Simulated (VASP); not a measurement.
# PtSe2 in VASP: single point with PBE+D3(BJ)

Aim: the single point of PtSe2 with PBE+D3(BJ).

Everything below comes from runs of VASP 6.6.1. Logs are shortened: lines on timing, memory, paths and dates and some standing lists are left out, and cuts for length are marked.

### Step 1. The cell of the first run

The cell holds a sheet with vacuum, 3 atoms: a = 3.707 Å, b = 3.707 Å, c = 29.040 Å, α = 90.00°, β = 90.00°, γ = 120.00°.

### Step 2. Single point, PBE+D3(BJ)

INCAR reads:

```
PREC = Accurate ; ENCUT = 400
EDIFF = 1E-6 ; ISMEAR = 0
SIGMA = 0.03 ; LREAL = F
LASPH = T ; NELM = 120
ALGO = Normal ; ISIF = 2
LWAVE = F ; LCHARG = F
LDIPOL = T ; IDIPOL = 3
DIPOL = 0.5 0.5 0.286 ; GGA = PE
IVDW = 12 ; NBANDS = 18
GGA_COMPAT = F ; NELMDL = -8
```

KPOINTS reads:

```
regular mesh
0
Gamma
  12 12 1
```

POSCAR reads:

```
PtSe2
1.0
    3.7069206792      0.0000000000      0.0000000000
   -1.8534603396      3.2102874780      0.0000000000
    0.0000000000      0.0000000000     29.0400000030
Se Pt
2 1
Direct
    0.3333333333      0.6666666667      0.2405458535
    0.6666666667      0.3333333333      0.3317681961
    0.0000000000      0.0000000000      0.2861570248
```

Potentials or basis: VASP PAW PBE potentials, release 64 (Se, Pt).

Started as:

```bash
$ cat potpaw_PBE.64/Se/POTCAR potpaw_PBE.64/Pt/POTCAR > POTCAR
$ mpirun -np 1 vasp_std > vasp.out
```

OUTCAR:

```text
PREC = Accurate
   ENCUT = 400
   EDIFF = 1E-6
   ISMEAR = 0
   LREAL = F
   LASPH = T
   NELM = 120
   ISIF = 2
   GGA = PE
   IVDW = 12
   NELMDL = -8
 IVDW          = 12

 ion  position               nearest neighbor table
   1  0.333  0.667  0.241-   3 2.52   3 2.52   3 2.52
   2  0.667  0.333  0.332-   3 2.52   3 2.52   3 2.52
   3  0.000  0.000  0.286-   1 2.52   2 2.52   1 2.52   2 2.52   1 2.52   2 2.52

  LATTYP: Found a hexagonal cell.
 ALAT       =     3.7069206792
 C/A-ratio  =     7.8339955225

  Lattice vectors:

 A1 = (   3.7069206792,   0.0000000000,   0.0000000000)
 A2 = (  -1.8534603396,   3.2102874780,   0.0000000000)
 A3 = (   0.0000000000,   0.0000000000,  29.0400000030)

Analysis of symmetry for initial positions (statically):
=====================================================================
 Subroutine PRICEL returns:
 Original cell was already a primitive cell.

 Routine SETGRP: Setting up the symmetry group for a
 hexagonal supercell.

 Subroutine GETGRP returns: Found 12 space group operations
 (whereof  6 operations were pure point group operations)
 out of a pool of 24 trial point group operations.

The static configuration has the point symmetry C_3v.
 The point group associated with its full space group is D_3d.

Analysis of symmetry for dynamics (positions and initial velocities):
=====================================================================
 Subroutine PRICEL returns:
 Original cell was already a primitive cell.

 Routine SETGRP: Setting up the symmetry group for a
 hexagonal supercell.

 Subroutine GETGRP returns: Found 12 space group operations
 (whereof  6 operations were pure point group operations)
 out of a pool of 24 trial point group operations.

The dynamic configuration has the point symmetry C_3v.
 The point group associated with its full space group is D_3d.

 Subroutine INISYM returns: Found 12 space group operations
 (whereof  6 operations are pure point group operations),
 and found     1 'primitive' translations

----------------------------------------------------------------------------------------

                                     Primitive cell

  volume of cell :     345.5842

  direct lattice vectors                    reciprocal lattice vectors
     3.706920679  0.000000000  0.000000000     0.269765686  0.155749291  0.000000000
    -1.853460340  3.210287478  0.000000000     0.000000000  0.311498583  0.000000000
     0.000000000  0.000000000 29.040000003     0.000000000  0.000000000  0.034435262

  length of vectors
     3.706920679  3.706920679 29.040000003     0.311498583  0.311498583  0.034435262

  position of ions in fractional coordinates (direct lattice)
     0.333333333  0.666666667  0.240545854
     0.666666667  0.333333333  0.331768196
     0.000000000  0.000000000  0.286157025

  ion indices of the primitive-cell ions
   primitive index   ion index
                 1           1
                 2           2
                 3           3

----------------------------------------------------------------------------------------

 KPOINTS: regular mesh

Automatic generation of k-mesh.
 Grid dimensions read from file:
 generate k-points for:   12   12    1

 Generating k-lattice:

  Cartesian coordinates                     Fractional coordinates (reciprocal lattice)
     0.022480474  0.012979108  0.000000000     0.083333333  0.000000000  0.000000000
     0.000000000  0.025958215  0.000000000     0.000000000  0.083333333  0.000000000
     0.000000000  0.000000000  0.034435262     0.000000000  0.000000000  1.000000000

  Length of vectors
     0.025958215  0.025958215  0.034435262

  Shift w.r.t. Gamma in fractional coordinates (k-lattice)
     0.000000000  0.000000000  0.000000000

 Subroutine IBZKPT returns following result:
 ===========================================

 Found     19 irreducible k-points:

 Following reciprocal coordinates:
            Coordinates               Weight
  0.000000  0.000000  0.000000      1.000000
  0.083333 -0.000000  0.000000      6.000000
  0.166667 -0.000000  0.000000      6.000000
  0.250000 -0.000000  0.000000      6.000000
  0.333333 -0.000000  0.000000      6.000000
  0.416667 -0.000000  0.000000      6.000000
[... 11 lines left out ...]
  0.333333  0.250000  0.000000     12.000000
  0.333333  0.333333  0.000000      2.000000
   k-points           NKPTS =     19   k-points in BZ     NKDIM =     19   number of bands    NBANDS=     18
   number of dos      NEDOS =    301   number of ions     NIONS =      3
   total plane-waves  NPLWV = 110592
   dimension x,y,z NGX =    24 NGY =   24 NGZ =  192
   dimension x,y,z NGXF=    48 NGYF=   48 NGZF=  384
   ions per type =               2   1
   NGX,Y,Z   is equivalent  to a cutoff of  10.76, 10.76, 10.99 a.u.
   NGXF,Y,Z  is equivalent  to a cutoff of  21.53, 21.53, 21.98 a.u.
 SYSTEM =  unknown system
   PREC   = accura    normal or accurate (medium, high low for compatibility)
   ISTART =      0    job   : 0-new  1-cont  2-samecut
   ICHARG =      2    charge: 1-file 2-atom 10-const
   ISPIN  =      1    spin polarized calculation?
   LNONCOLLINEAR =      F non collinear calculations
   LSORBIT =      F    spin-orbit coupling
   LASPH  =      T    aspherical Exc in radial PAW
   ENCUT  =  400.0 eV  29.40 Ry    5.42 a.u.   6.05  6.05 47.36*2*pi/ulx,y,z
   NELM   =    120;   NELMIN=  2; NELMDL= -8     # of ELM steps
   EDIFF  = 0.1E-05   stopping-criterion for ELM
   LREAL  =      F    real-space projection
   EDIFFG = 0.1E-04   stopping-criterion for IOM
   NSW    =      0    number of steps for IOM
   IBRION =     -1    ionic relax: 0-MD 1-quasi-New 2-CG
   NFREE  =      0    steps in history (QN), initial steepest desc. (CG)
   ISIF   =      2    stress and relaxation
   ISYM   =      2    0-nonsym 1-usesym 2-fastsym
   POTIM  = 0.5000    time-step for ionic-motion
   TEBEG  =    0.0;   TEEND  =   0.0 temperature during run
   PSTRESS=    0.0 pullay stress
   NELECT =      22.0000    total number of electrons
   NUPDOWN=      -1.0000    fix difference up-down
   EMIN   =  10.00;   EMAX   =-10.00  energy-range for DOS
   EFERMI =   0.00;   METHOD = LEGACY
   ISMEAR =     0;   SIGMA  =   0.03  broadening in eV -4-tet -1-fermi 0-gaus
   EFERMI_NEDOS =   21; number of points for ismear=-14 and -15
   IALGO  =     38    algorithm
   IMIX   =      4    mixing-type and parameters
     AMIX     =   0.40;   BMIX     =  1.00
     AMIX_MAG =   1.60;   BMIX_MAG =  1.00
  volume/ion in A,a.u.               =     115.19       777.37
  Fermi-wavevector in a.u.,A,eV,Ry     =   0.653679  1.235274  5.813716  0.427296
  Thomas-Fermi vector in A             =   1.723995
   LORBIT       =      0    0 simple, 1 ext, 2 COOP (PROOUT), +10 PAW based schemes
   GGA     = PE    functional components
   LHFCALC =     F    Hartree Fock is set to
   AEXX    =    0.0000 exact exchange contribution
   IVDW    =    12    specifies the selected vdW correction
   LEPSILON=     F    determine dielectric tensor
   LRPA    =     F    only Hartree local field effects (RPA)
 non-spin polarized calculation
 Gauss-broadening in eV      SIGMA  =   0.03
  energy-cutoff  :      400.00
  volume of cell :      345.58
 maximum number of plane-waves:      6378
   NGX = 13   NGY = 13   NGZ = 95

 dipolmoment           0.000000      0.000000     -0.000001 electrons x Angstroem

 number of electron      21.9999999 magnetization

 dipolmoment           0.000000      0.000000      0.000006 electrons x Angstroem

 Free energy of the ion-electron system (eV)
  ---------------------------------------------------
  ext. energy  EPLUGINS =         0.00000000
  ---------------------------------------------------
  free energy    TOTEN  =       -14.28729791 eV

  energy without entropy =      -14.28729791  energy(sigma->0) =      -14.28729791

 E-fermi :  -3.5432     XC(G=0):  -2.3521

 val. band max:       -3.6973604420   @ k =   0.0833  -0.0000   0.0000
 cond. band min:      -2.3288469242   @ k =   0.2500  -0.0000   0.0000
 fundamental gap:      1.3685135178
 Fermi energy:        -3.5431583081

 k-point     1 :       0.0000    0.0000    0.0000
  band No.  band energies     occupation
      1     -17.7460      2.00000
      2     -15.9813      2.00000
      3      -8.8525      2.00000
      4      -8.7943      2.00000
      5      -8.7943      2.00000
      6      -6.5809      2.00000
[... 10 lines left out ...]
     17       1.9436      0.00000
     18       2.4069      0.00000

 k-point     2 :       0.0833   -0.0000    0.0000
  band No.  band energies     occupation
      1     -17.6709      2.00000
      2     -15.9847      2.00000
      3      -8.8138      2.00000
      4      -8.7740      2.00000
      5      -8.7494      2.00000
      6      -6.6854      2.00000
[... 10 lines left out ...]
     17       2.2970      0.00000
     18       2.5418      0.00000

 k-point     3 :       0.1667   -0.0000    0.0000
  band No.  band energies     occupation
      1     -17.4551      2.00000
      2     -15.9951      2.00000
      3      -8.8367      2.00000
      4      -8.6311      2.00000
      5      -8.5597      2.00000
      6      -7.0695      2.00000
[... 10 lines left out ...]
     17       2.6194      0.00000
     18       2.7273      0.00000

 k-point     4 :       0.2500   -0.0000    0.0000
  band No.  band energies     occupation
      1     -17.1298      2.00000
      2     -16.0128      2.00000
      3      -8.8419      2.00000
      4      -8.4910      2.00000
      5      -8.3131      2.00000
      6      -7.6429      2.00000
[... 10 lines left out ...]
     17       2.9093      0.00000
     18       3.2202      0.00000

 k-point     5 :       0.3333   -0.0000    0.0000
  band No.  band energies     occupation
      1     -16.7560      2.00000
      2     -16.0364      2.00000
      3      -9.1024      2.00000
      4      -8.3988      2.00000
      5      -8.3077      2.00000
      6      -7.5994      2.00000
[... 10 lines left out ...]
     17       3.4530      0.00000
     18       3.6722      0.00000

 k-point     6 :       0.4167   -0.0000    0.0000
  band No.  band energies     occupation
      1     -16.4325      2.00000
      2     -16.0645      2.00000
      3      -9.6142      2.00000
      4      -8.3728      2.00000
      5      -8.0315      2.00000
      6      -7.3859      2.00000
[... 10 lines left out ...]
     17       3.9003      0.00000
     18       4.5343      0.00000

 k-point     7 :       0.5000   -0.0000    0.0000
  band No.  band energies     occupation
      1     -16.2907      2.00000
      2     -16.0870      2.00000
      3      -9.8328      2.00000
      4      -8.3721      2.00000
      5      -7.6947      2.00000
      6      -7.5151      2.00000
[... 10 lines left out ...]
     17       4.4792      0.00000
     18       4.9966      0.00000

 k-point     8 :       0.0833    0.0833    0.0000
  band No.  band energies     occupation
      1     -17.5253      2.00000
      2     -15.9916      2.00000
      3      -8.8242      2.00000
      4      -8.6804      2.00000
      5      -8.6256      2.00000
      6      -6.8368      2.00000
[... 10 lines left out ...]
     17       2.6240      0.00000
     18       2.8079      0.00000
[... 124 lines left out ...]
     17       3.9276      0.00000
     18       4.0731      0.00000

 k-point    15 :       0.3333    0.1667    0.0000
  band No.  band energies     occupation
      1     -16.3226      2.00000
      2     -16.0657      2.00000
      3      -9.3758      2.00000
      4      -8.5360      2.00000
      5      -7.9141      2.00000
      6      -7.3142      2.00000
[... 10 lines left out ...]
     17       4.4824      0.00000
     18       4.8216      0.00000

 k-point    16 :       0.4167    0.1667    0.0000
  band No.  band energies     occupation
      1     -16.1950      2.00000
      2     -16.0869      2.00000
      3      -9.5543      2.00000
      4      -8.5354      2.00000
      5      -7.7518      2.00000
      6      -7.2960      2.00000
[... 10 lines left out ...]
     17       4.6211      0.00000
     18       4.7994      0.00000

 k-point    17 :       0.2500    0.2500    0.0000
  band No.  band energies     occupation
      1     -16.3322      2.00000
      2     -16.0597      2.00000
      3      -9.1218      2.00000
      4      -8.5540      2.00000
      5      -8.1215      2.00000
      6      -7.4404      2.00000
[... 10 lines left out ...]
     17       4.7284      0.00000
     18       4.7934      0.00000

 k-point    18 :       0.3333    0.2500    0.0000
  band No.  band energies     occupation
      1     -16.1485      2.00000
      2     -16.0769      2.00000
      3      -9.2270      2.00000
      4      -8.5885      2.00000
      5      -8.2127      2.00000
      6      -7.2827      2.00000
[... 10 lines left out ...]
     17       4.9443      0.00000
     18       5.3809      0.00000

 k-point    19 :       0.3333    0.3333    0.0000
  band No.  band energies     occupation
      1     -16.0818      2.00000
      2     -16.0817      2.00000
      3      -8.9849      2.00000
      4      -8.6093      2.00000
      5      -8.6093      2.00000
      6      -7.1772      2.00000
[... 10 lines left out ...]
     17       5.0751      0.00000
     18       5.3093      0.00000

------------------------ aborting loop because EDIFF is reached ----------------------------------------

 vacuum level on the upper side and lower side of the slab       (xc-potential included)        -0.006        -0.007

 Edisp (eV)   -0.89590

 E8    (eV) :    -0.4116

  FORCE on cell =-STRESS in cart. coord.  units (eV):
  Direction    XX          YY          ZZ          XY          YZ          ZX
  --------------------------------------------------------------------------------------
  -------------------------------------------------------------------------------------
  Total      -0.03313    -0.03313    -0.02894    -0.00000     0.00000     0.00000
  in kB      -0.15360    -0.15360    -0.13417    -0.00000     0.00000     0.00000
  external pressure =       -0.15 kB  Pullay stress =        0.00 kB

 VOLUME and BASIS-vectors are now :
 -----------------------------------------------------------------------------
  energy-cutoff  :      400.00
  volume of cell :      345.58
      direct lattice vectors                 reciprocal lattice vectors
     3.706920679  0.000000000  0.000000000     0.269765686  0.155749291  0.000000000
    -1.853460340  3.210287478  0.000000000     0.000000000  0.311498583  0.000000000
     0.000000000  0.000000000 29.040000003     0.000000000  0.000000000  0.034435262

 POSITION                                       TOTAL-FORCE (eV/Angst)
 -----------------------------------------------------------------------------------
     -0.00000      2.14019      6.98545        -0.000000      0.000000     -0.000132
      1.85346      1.07010      9.63455         0.000000     -0.000000      0.000132
      0.00000      0.00000      8.31000        -0.000000      0.000000     -0.000000
 -----------------------------------------------------------------------------------
    total drift:                               -0.000000     -0.000000      0.000037

  FREE ENERGIE OF THE ION-ELECTRON SYSTEM (eV)
  ---------------------------------------------------
  free  energy   TOTEN  =       -15.1831944998 eV

  energy  without entropy=      -15.1831944998  energy(sigma->0) =      -15.18319450

 vacuum level on the upper side and lower side of the slab         1.947         1.947
```

It took 2.2 min on 1 thread of Intel Xeon 8481C, shared host; peak memory 0.34 GiB.

What came out:

| Item | Value |
| --- | --- |
| Free energy | -15.1832 eV |
| Band gap on the k mesh | 1.37 eV (least direct gap 1.66 eV) |
| Dispersion energy per atom | -0.299 eV |

Levels at points of the mesh, in eV from the valence-band top:
| k point | band 8 | band 9 | band 10 | band 11 | band 12 | band 13 | band 14 | band 15 |
| --- | --- | --- | --- | --- | --- | --- | --- | --- |
| (0.00, 0.00, 0.00) | -1.31 | -0.68 | 0.00 | 0.00 | 2.96 | 2.96 | 4.50 | 5.20 |
| (0.50, 0.00, 0.00) | -2.32 | -1.97 | -1.80 | -1.47 | 2.40 | 2.69 | 4.66 | 6.15 |

Caveat: spin-orbit coupling is left out, which moves the levels of the heavy elements.
